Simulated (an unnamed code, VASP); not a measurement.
**Two plane-wave programs on Sc**

```xyz
1
Lattice="-1.8421 1.8421 1.8421 1.8421 -1.8421 1.8421 1.8421 1.8421 -1.8421" Properties=species:S:1:pos:R:3 pbc="T T T"
Sc    0.0000    0.0000    0.0000
```

Alike in both runs: task relaxation of cell and atoms; functional PBE; k mesh 12 × 12 × 12; occupations fermi-dirac, width 0.05 eV; collinear spin.

|  | VASP | unnamed code |
| --- | --- | --- |
| version | VASP 6.6.1 | unnamed code |
| potentials or method | VASP PAW PBE potentials, release 64 (Sc_sv) | plane waves (420 eV) with PAW, scalar-relativistic |
| plane-wave cutoff (eV) | 600 | 420 |
| valence electrons in the cell | 11 | 11 |

```tsv
	VASP	unnamed code	unnamed code less VASP
net moment per atom (μB)	0.00	0.00	-0.004
relaxed volume (Å³/atom)	24.89	24.85	-0.035
relaxed length of the cell vector where the two differ most in proportion (Å)	3.186	3.184	-0.0015
```

The unnamed code's warnings: seeded moment not kept.

How long it took:

- unnamed code: 5.3 s of wall time on 2 threads of an Arm Neoverse V1, started by `dft run input.yaml --threads 2 --pin off --max-ram 6144MiB --backend cpu --events-out ev --progress --plain --runs-dir out`.

Each run was timed once on a shared host, so it is rough. The unnamed code's time covers its whole relaxation, of 3 steps. The unnamed code was a development build. These times show the scale of the cost.
